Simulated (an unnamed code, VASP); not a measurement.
# One calculation of PbF2, two programs

The input INCAR:

```
SYSTEM = PbF2
  ALGO = Normal
  EDIFF = 1E-6
  ENCUT = 520
  GGA = PS
  ISIF = 2
  ISMEAR = -1
  LASPH = .True.
  LCHARG = .False.
  LREAL = .False.
  LWAVE = .False.
  NBANDS = 21
  NELM = 80
  PREC = Accurate
  SIGMA = 0.05
```

KPOINTS

```
k-points
0
Gamma
  8 8 8
  0 0 0
```

The input POSCAR:

```
PbF2
1.0
    0.0000000000      2.9832874594      2.9832874594
    2.9832874594      0.0000000000      2.9832874594
    2.9832874594      2.9832874594      0.0000000000
Pb F
1 2
Direct
    0.0000000000      0.0000000000      0.0000000000
    0.7500000000      0.7500000000      0.7500000000
    0.2500000000      0.2500000000      0.2500000000
```

input.yaml

```yaml
crystal:
  lattice:
    - [0.0, 2.9832874594, 2.9832874594]
    - [2.9832874594, 0.0, 2.9832874594]
    - [2.9832874594, 2.9832874594, 0.0]
  atoms:
    - { symbol: Pb, position: [0.0, 0.0, 0.0] }
    - { symbol: F, position: [0.75, 0.75, 0.75] }
    - { symbol: F, position: [0.25, 0.25, 0.25] }
kpoints:
  mp_grid: { grid: [8, 8, 8] }
scf:
  occupations: { method: fermi_dirac, width: 0.05 }
hamiltonian:
  xc: pbesol
  pseudopotentials: { kind: all_electron, lapw: { basis_error: 0.002 } }
output:
  forces: true
  stress: true
  eigenvalues: true
```

Change from the starting cell: volume scaled by 1.02.

Alike in both runs: task single point; functional PBEsol; k mesh 8 × 8 × 8; occupations fermi-dirac, width 0.05 eV; no spin polarisation.

|  | VASP | unnamed code |
| --- | --- | --- |
| version | VASP 6.6.1 | unnamed code |
| potentials or method | VASP PAW PBE potentials, release 64 (Pb_d, F), cutoff 520 eV | all-electron LAPW, scalar-relativistic |

```csv
,VASP,unnamed code,unnamed code less VASP
gap on the k mesh at the Fermi level (eV),4.31,4.31,-0.002
least direct gap on the mesh (eV),4.46,4.45,-0.003
pressure (GPa),-2.6,-2.4,+0.23
```

VASP's potentials were made for PBE, not for PBEsol. The unnamed code ran all-electron here, and VASP with PAW potentials.

Neither program's run includes spin-orbit coupling.

How long it took:

|  | VASP | unnamed code |
| --- | --- | --- |
| wall time | not given | 3.8 s |
| run on | 1 core | 2 threads |
| processor | Intel Xeon 8259CL | Intel Xeon Platinum 8488C (Sapphire Rapids) |
| launch command | `mpirun -np 1 vasp_std > vasp.out` | `dft run input.yaml --threads 2 --pin off --max-ram 6144MiB --backend cpu --events-out ev --progress --plain --runs-dir out` |

Each run was timed once on a host shared with other jobs, which can slow it. A time includes anything else that the run computed. The unnamed code was a development build.
